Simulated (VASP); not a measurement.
# Ni (Fm-3m) in VASP: a series of runs

Ni is run at these levels: r2SCAN, PBE; tasks: single point, relaxation of cell and atoms.

Everything below comes from runs of VASP 6.6.1. Logs are shortened: lines on timing, memory, paths and dates and some standing lists are left out, and cuts for length are marked.

## 1. The cell of the first run

It takes space group Fm-3m (No. 225, cubic). The conventional cell has a = 3.518 Å, b = 3.518 Å, c = 3.518 Å, α = 90.00°, β = 90.00°, γ = 90.00°. Within 3.3 Å of Ni (site symmetry m-3m) lie 12 Ni at 2.49 Å.

## 2. Single point, r2SCAN, collinear spin, ferromagnetic start

Input file POSCAR:

```
Ni
1.0
    0.0000000000      1.7592378168      1.7592378168
    1.7592378168      0.0000000000      1.7592378168
    1.7592378168      1.7592378168      0.0000000000
Ni
1
Direct
    0.0000000000      0.0000000000      0.0000000000
```

Input file INCAR.step1:

```
SYSTEM = Ni
PREC     = Accurate       ! precision mode
ENCUT    = 520            ! plane-wave cutoff, eV
ISMEAR   = 0              ! smearing method
SIGMA    = 0.1            ! smearing width, eV
LREAL    = .False.        ! projectors in reciprocal space
LASPH    = .True.         ! aspherical terms in the spheres
NELM     = 150            ! most SCF steps
ISPIN    = 2              ! spin polarisation
MAGMOM   = 0.75           ! initial moments
LMAXMIX  = 4              ! l up to which the mixer works
NBANDS   = 15             ! bands
GGA      = PE             ! functional
ALGO     = Normal         ! electronic algorithm
EDIFF    = 1E-4           ! SCF threshold, eV
LWAVE    = .True.         ! write WAVECAR
LCHARG   = .False.        ! write CHGCAR
```

Input file INCAR.step2:

```
SYSTEM = Ni
PREC     = Accurate       ! precision mode
ENCUT    = 520            ! plane-wave cutoff, eV
EDIFF    = 1E-6           ! SCF threshold, eV
ISMEAR   = 0              ! smearing method
SIGMA    = 0.1            ! smearing width, eV
LREAL    = .False.        ! projectors in reciprocal space
LASPH    = .True.         ! aspherical terms in the spheres
NELM     = 150            ! most SCF steps
ALGO     = Normal         ! electronic algorithm
ISIF     = 2              ! what is computed and relaxed
LWAVE    = .False.        ! write WAVECAR
LCHARG   = .False.        ! write CHGCAR
ISPIN    = 2              ! spin polarisation
MAGMOM   = 0.75           ! initial moments
LORBIT   = 11             ! projections on sites
LMAXMIX  = 4              ! l up to which the mixer works
METAGGA  = R2SCAN         ! meta-GGA
LMIXTAU  = .True.       
NBANDS   = 15             ! bands
ISTART   = 1
```

Input file KPOINTS:

```
regular mesh
0
Gamma
  20 20 20
  0 0 0
```

Potentials or basis: VASP PAW PBE potentials, release 64 (Ni).

Started as:

```sh
cat potpaw_PBE.64/Ni/POTCAR > POTCAR
cp INCAR.step1 INCAR
mpirun -np 1 vasp_std > vasp.out
cp INCAR.step2 INCAR
mpirun -np 1 vasp_std > vasp.out
```

OUTCAR:

```text
SYSTEM = Ni
   PREC = Accurate
   ENCUT = 520
   EDIFF = 1E-6
   ISMEAR = 0
   LREAL = .False.
   LASPH = .True.
   NELM = 150
   ISIF = 2
   ISPIN = 2
   LORBIT = 11
   METAGGA = R2SCAN
   ISTART = 1

 ion  position               nearest neighbor table
   1  0.000  0.000  0.000-

  LATTYP: Found a face centered cubic cell.
 ALAT       =     3.5184756336

  Lattice vectors:

 A1 = (   0.0000000000,   1.7592378168,   1.7592378168)
 A2 = (   1.7592378168,   0.0000000000,   1.7592378168)
 A3 = (   1.7592378168,   1.7592378168,   0.0000000000)

Analysis of symmetry for initial positions (statically):
=====================================================================
 Subroutine PRICEL returns:
 Original cell was already a primitive cell.

 Routine SETGRP: Setting up the symmetry group for a
 face centered cubic supercell.

 Subroutine GETGRP returns: Found 48 space group operations
 (whereof 48 operations were pure point group operations)
 out of a pool of 48 trial point group operations.

The static configuration has the point symmetry O_h .

Analysis of symmetry for dynamics (positions and initial velocities):
=====================================================================
 Subroutine PRICEL returns:
 Original cell was already a primitive cell.

 Routine SETGRP: Setting up the symmetry group for a
 face centered cubic supercell.

 Subroutine GETGRP returns: Found 48 space group operations
 (whereof 48 operations were pure point group operations)
 out of a pool of 48 trial point group operations.

The dynamic configuration has the point symmetry O_h .

Analysis of structural, dynamic, and magnetic symmetry:
=====================================================================
 Subroutine PRICEL returns:
 Original cell was already a primitive cell.

 Routine SETGRP: Setting up the symmetry group for a
 face centered cubic supercell.

 Subroutine GETGRP returns: Found 48 space group operations
 (whereof 48 operations were pure point group operations)
 out of a pool of 48 trial point group operations.

The overall configuration has the point symmetry O_h .

 Subroutine INISYM returns: Found 48 space group operations
 (whereof 48 operations are pure point group operations),
 and found     1 'primitive' translations

----------------------------------------------------------------------------------------

                                     Primitive cell

  volume of cell :      10.8894

  direct lattice vectors                    reciprocal lattice vectors
     0.000000000  1.759237817  1.759237817    -0.284213990  0.284213990  0.284213990
     1.759237817  0.000000000  1.759237817     0.284213990 -0.284213990  0.284213990
     1.759237817  1.759237817  0.000000000     0.284213990  0.284213990 -0.284213990

  length of vectors
     2.487937980  2.487937980  2.487937980     0.492273072  0.492273072  0.492273072

  position of ions in fractional coordinates (direct lattice)
     0.000000000  0.000000000  0.000000000

  ion indices of the primitive-cell ions
   primitive index   ion index
                 1           1

----------------------------------------------------------------------------------------

 KPOINTS: regular mesh

Automatic generation of k-mesh.
 Grid dimensions read from file:
 generate k-points for:   20   20   20

 Generating k-lattice:

  Cartesian coordinates                     Fractional coordinates (reciprocal lattice)
    -0.014210700  0.014210700  0.014210700     0.050000000  0.000000000  0.000000000
     0.014210700 -0.014210700  0.014210700     0.000000000  0.050000000  0.000000000
     0.014210700  0.014210700 -0.014210700     0.000000000  0.000000000  0.050000000

  Length of vectors
     0.024613654  0.024613654  0.024613654

  Shift w.r.t. Gamma in fractional coordinates (k-lattice)
     0.000000000  0.000000000  0.000000000

 Subroutine IBZKPT returns following result:
 ===========================================

 Found    256 irreducible k-points:

 Following reciprocal coordinates:
            Coordinates               Weight
  0.000000  0.000000  0.000000      1.000000
  0.050000  0.000000  0.000000      8.000000
  0.100000  0.000000  0.000000      8.000000
  0.150000  0.000000  0.000000      8.000000
  0.200000  0.000000  0.000000      8.000000
  0.250000  0.000000  0.000000      8.000000
[... 16 lines left out ...]
 -0.400000  0.050000  0.000000     24.000000
 -0.350000  0.050000  0.000000     24.000000
 [... further k-points ...]
   k-points           NKPTS =    256   k-points in BZ     NKDIM =    256   number of bands    NBANDS=     15
   number of dos      NEDOS =    301   number of ions     NIONS =      1
   total plane-waves  NPLWV =   8000
   dimension x,y,z NGX =    20 NGY =   20 NGZ =   20
   dimension x,y,z NGXF=    40 NGYF=   40 NGZF=   40
   ions per type =               1
   NGX,Y,Z   is equivalent  to a cutoff of  13.36, 13.36, 13.36 a.u.
   NGXF,Y,Z  is equivalent  to a cutoff of  26.73, 26.73, 26.73 a.u.
 SYSTEM =  Ni
   PREC   = accura    normal or accurate (medium, high low for compatibility)
   ISTART =      1    job   : 0-new  1-cont  2-samecut
   ICHARG =      0    charge: 1-file 2-atom 10-const
   ISPIN  =      2    spin polarized calculation?
   LNONCOLLINEAR =      F non collinear calculations
   LSORBIT =      F    spin-orbit coupling
   LASPH  =      T    aspherical Exc in radial PAW
   ENCUT  =  520.0 eV  38.22 Ry    6.18 a.u.   4.63  4.63  4.63*2*pi/ulx,y,z
   NELM   =    150;   NELMIN=  2; NELMDL=  0     # of ELM steps
   EDIFF  = 0.1E-05   stopping-criterion for ELM
   LREAL  =      F    real-space projection
[... 7 lines left out ...]
   TEBEG  =    0.0;   TEEND  =   0.0 temperature during run
   PSTRESS=    0.0 pullay stress
   NELECT =      10.0000    total number of electrons
   NUPDOWN=      -1.0000    fix difference up-down
   EMIN   =  10.00;   EMAX   =-10.00  energy-range for DOS
   EFERMI =   0.00;   METHOD = LEGACY
   ISMEAR =     0;   SIGMA  =   0.10  broadening in eV -4-tet -1-fermi 0-gaus
   EFERMI_NEDOS =   21; number of points for ismear=-14 and -15
   IALGO  =     38    algorithm
   IMIX   =      4    mixing-type and parameters
     AMIX     =   0.40;   BMIX     =  1.00
     AMIX_MAG =   1.60;   BMIX_MAG =  1.00
  volume/ion in A,a.u.               =      10.89        73.49
  Fermi-wavevector in a.u.,A,eV,Ry     =   1.591257  3.007039 34.451289  2.532098
  Thomas-Fermi vector in A             =   2.689825
   LORBIT       =     11    0 simple, 1 ext, 2 COOP (PROOUT), +10 PAW based schemes
   METAGGA = R2SCAN    functional components
   LHFCALC =     F    Hartree Fock is set to
   AEXX    =    0.0000 exact exchange contribution
   IVDW    =     0    specifies the selected vdW correction
   LEPSILON=     F    determine dielectric tensor
   LRPA    =     F    only Hartree local field effects (RPA)
 spin polarized calculation
 Gauss-broadening in eV      SIGMA  =   0.10
  energy-cutoff  :      520.00
  volume of cell :       10.89
 maximum number of plane-waves:       305
   NGX =  9   NGY =  9   NGZ =  9

 number of electron      10.0000009 magnetization       0.7468229

 Free energy of the ion-electron system (eV)
  ---------------------------------------------------
  ext. energy  EPLUGINS =         0.00000000
  ---------------------------------------------------
  free energy    TOTEN  =       -11.93840068 eV

  energy without entropy =      -11.93152802  energy(sigma->0) =      -11.93496435

 E-fermi :   9.3167     XC(G=0): -14.3815

 val. band max:        9.3112779580   @ k =   0.4500   0.2500   0.1000
 cond. band min:       9.3217150798   @ k =  -0.2000   0.1500   0.0500
 fundamental gap:      0.0104371218
 Fermi energy:         9.3166791821

 spin component 1

 k-point     1 :       0.0000    0.0000    0.0000
  band No.  band energies     occupation
      1      -0.0916      1.00000
      2       6.3432      1.00000
      3       6.3432      1.00000
      4       6.3432      1.00000
      5       7.6387      1.00000
      6       7.6387      1.00000
      7      33.8408      0.00000
      8      37.9806      0.00000
      9      37.9806      0.00000
     10      37.9808      0.00000
     11      40.5911      0.00000
     12      40.5911      0.00000
     13      40.5911      0.00000
     14      44.0536      0.00000
     15      50.5020      0.00000
[... 397 lines left out ...]
 k-point    24 :      -0.3500    0.0500    0.0000
  band No.  band energies     occupation
      1       3.7455      1.00000
      2       6.4853      1.00000
      3       6.5441      1.00000
      4       6.7865      1.00000
      5       7.9089      1.00000
      6       8.2902      1.00000
      7      18.5951      0.00000
      8      31.6888      0.00000
      9      34.2267      0.00000
     10      36.1773      0.00000
     11      37.9800      0.00000
     12      39.9552      0.00000
     13      44.3418      0.00000
     14      51.0767      0.00000
     15      51.3010      0.00000

 [... further k-points ...]

 spin component 2

 k-point     1 :       0.0000    0.0000    0.0000
  band No.  band energies     occupation
      1      -0.3484      1.00000
      2       7.7158      1.00000
      3       7.7158      1.00000
      4       7.7158      1.00000
      5       8.4071      1.00000
      6       8.4071      1.00000
      7      33.5727      0.00000
      8      38.0935      0.00000
      9      38.0937      0.00000
     10      38.0937      0.00000
     11      40.9008      0.00000
     12      40.9008      0.00000
     13      40.9008      0.00000
     14      44.1402      0.00000
     15      51.1225      0.00000
[... 397 lines left out ...]
 k-point    24 :      -0.3500    0.0500    0.0000
  band No.  band energies     occupation
      1       4.0078      1.00000
      2       7.3495      1.00000
      3       7.5138      1.00000
      4       7.5196      1.00000
      5       9.1321      0.99548
      6       9.4281      0.05755
      7      18.9913      0.00000
      8      31.7198      0.00000
      9      34.3583      0.00000
     10      36.4884      0.00000
     11      38.1327      0.00000
     12      40.1301      0.00000
     13      44.6246      0.00000
     14      51.6589      0.00000
     15      52.9197      0.00000

 [... further k-points ...]

------------------------ aborting loop because EDIFF is reached ----------------------------------------

  FORCE on cell =-STRESS in cart. coord.  units (eV):
  Direction    XX          YY          ZZ          XY          YZ          ZX
  --------------------------------------------------------------------------------------
  -------------------------------------------------------------------------------------
  Total       -0.4256536     -0.4256536     -0.4256536     -0.0000000      0.0000000     -0.0000000
  in kB      -62.6272340    -62.6272340    -62.6272340     -0.0000000      0.0000000     -0.0000000
  external PRESSURE =     -62.6272340 kB  Pullay stress =       0.0000000 kB

 VOLUME and BASIS-vectors are now :
 -----------------------------------------------------------------------------
  energy-cutoff  :      520.00
  volume of cell :       10.89
      direct lattice vectors                 reciprocal lattice vectors
     0.000000000  1.759237817  1.759237817    -0.284213990  0.284213990  0.284213990
     1.759237817  0.000000000  1.759237817     0.284213990 -0.284213990  0.284213990
     1.759237817  1.759237817  0.000000000     0.284213990  0.284213990 -0.284213990

 POSITION                                       TOTAL-FORCE (eV/Angst)
 -----------------------------------------------------------------------------------
      0.00000      0.00000      0.00000         0.000000      0.000000     -0.000000
 -----------------------------------------------------------------------------------
    total drift:                               -0.000000     -0.000000     -0.000000

  FREE ENERGIE OF THE ION-ELECTRON SYSTEM (eV)
  ---------------------------------------------------
  free  energy   TOTEN  =       -11.9384006803 eV

  energy  without entropy=      -11.9315280197  energy(sigma->0) =      -11.93496435

 total charge

# of ion       s       p       d       tot
------------------------------------------
    1        0.514   0.519   8.310   9.343

 magnetization (x)

# of ion       s       p       d       tot
------------------------------------------
    1       -0.010  -0.042   0.822   0.770
```

Wall time 2.7 min (1 thread of AMD EPYC 9R45 (Zen 5), shared host); peak memory 0.15 GiB.

What came out:

```yaml
Free_energy: -11.9384 eV
Pressure: -6.3 GPa
Net_moment: 0.75 μB per cell
Site_moments: Ni +0.77 μB
Valence_electrons_inside_the_program's_atomic_spheres: Ni 9.34
```

Levels at points of the mesh, in eV from the Fermi level:
Spin up:
| k point | band 1 | band 2 | band 3 | band 4 | band 5 | band 6 | band 7 | band 8 | band 9 | band 10 |
| --- | --- | --- | --- | --- | --- | --- | --- | --- | --- | --- |
| (0.00, 0.00, 0.00) | -9.41 | -2.97 | -2.97 | -2.97 | -1.68 | -1.68 | 24.52 | 28.66 | 28.66 | 28.66 |
| (0.50, 0.00, 0.00) | -5.30 | -2.89 | -2.89 | -1.09 | -1.09 | -0.41 | 5.61 | 22.97 | 25.60 | 25.60 |
| (0.50, 0.50, 0.00) | -5.07 | -4.73 | -1.02 | -1.02 | -0.97 | 2.47 | 9.32 | 15.39 | 15.39 | 20.04 |
Spin down:
```
           k point  band 2  band 3  band 4  band 5  band 6  band 7
(0.00, 0.00, 0.00)   -1.60   -1.60   -1.60   -0.91   -0.91   24.26
(0.50, 0.00, 0.00)   -1.95   -1.95   -0.63    0.18    0.18    6.33
(0.50, 0.50, 0.00)   -3.66   -0.17    0.55    0.55    2.21    9.67
```

Caveat: the cell stands under tension; the PAW data sets were made with another functional, which shifts forces and pressure a little.

## 3. Relaxation of cell and atoms, PBE, collinear spin, ferromagnetic start

This run uses another cell than the first one, of 10.94 Å³/atom.

Input file INCAR:

```
PREC = Accurate
ENCUT = 600
EDIFF = 1E-6
ISMEAR = 0
SIGMA = 0.1
LREAL = F
LASPH = T
NELM = 150
ALGO = Normal
ISIF = 3
LWAVE = F
LCHARG = F
ISPIN = 2
MAGMOM = 0.81
LORBIT = 11
LMAXMIX = 4
GGA = PE
IBRION = 2
NSW = 100
EDIFFG = -0.005
```

Input file KPOINTS:

```
Automatic mesh
0
Gamma
  20 20 20
```

Input file POSCAR:

```
Ni
1.0
    0.0000000000      1.7619350000      1.7619350000
    1.7619350000      0.0000000000      1.7619350000
    1.7619350000      1.7619350000      0.0000000000
Ni
1
Direct
    0.0000000000      0.0000000000      0.0000000000
```

Potentials or basis: VASP PAW PBE potentials, release 64 (Ni).

Started as:

```sh
cat potpaw_PBE.64/Ni/POTCAR > POTCAR
mpirun -np 1 vasp_std > vasp.out
```

Run time: 46 s. Hardware: 1 thread of AMD EPYC 9R45 (Zen 5), shared host; peak memory 0.14 GiB.

Results (log left out):

| Quantity | Value |
| --- | --- |
| Free energy | -5.4749 eV |
| Relaxed volume | 10.88 Å³/atom |
| Relaxed cell | a = 2.487 Å, b = 2.487 Å, c = 2.487 Å, α = 60.00°, β = 60.00°, γ = 60.00° |
| Space group after relaxing (to 0.1 Å) | Fm-3m (No. 225) |
| Energy gained by relaxing | 0.2 meV/atom |
| Ionic steps | 3 |
| Pressure after relaxing | 0.0 GPa |
| Net moment | 0.63 μB per cell |
| Site moments | Ni +0.64 μB |
| Valence electrons inside the program's atomic spheres | Ni 9.31 |

The path:
| step | energy change (eV) | largest force (eV/Å) | pressure (GPa) | volume (Å³) |
| --- | --- | --- | --- | --- |
| 1 | 0.0000 | 0.0000 | -1.02 | 10.94 |
| 2 | 0.0000 | 0.0000 | 0.97 | 10.83 |
| 3 | -0.0002 | 0.0000 | 0.04 | 10.88 |

Final structure:
```cif
data_structure
_symmetry_space_group_name_H-M 'P 1'
_symmetry_Int_Tables_number 1
_cell_length_a 2.4873
_cell_length_b 2.4873
_cell_length_c 2.4873
_cell_angle_alpha 60.000
_cell_angle_beta 60.000
_cell_angle_gamma 60.000
_cell_volume 10.88
loop_
_atom_site_label
_atom_site_type_symbol
_atom_site_fract_x
_atom_site_fract_y
_atom_site_fract_z
_atom_site_occupancy
Ni1 Ni 0.00000 0.00000 0.00000 1
```

Levels at points of the mesh, in eV from the Fermi level:
Spin up:
```
           k point  band 1  band 2  band 3  band 4  band 5  band 6  band 7  band 8  band 9
(0.00, 0.00, 0.00)   -9.01   -2.44   -2.44   -2.44   -1.26   -1.26   23.72   27.58   27.58
(0.50, 0.00, 0.00)   -4.84   -2.42   -2.42   -0.61   -0.61   -0.29    5.66   22.21   24.67
(0.50, 0.50, 0.00)   -4.65   -4.20   -0.55   -0.48   -0.48    2.45    9.22   14.82   14.82
```
Spin down:
```
           k point  band 1  band 2  band 3  band 4  band 5  band 6  band 7  band 8  band 9
(0.00, 0.00, 0.00)   -9.05   -1.68   -1.68   -1.68   -0.67   -0.67   23.56   27.56   27.56
(0.50, 0.00, 0.00)   -4.40   -1.80   -1.80   -0.36    0.15    0.15    6.08   22.07   24.76
(0.50, 0.50, 0.00)   -4.30   -3.58    0.06    0.39    0.39    2.41    9.46   14.83   14.83
```
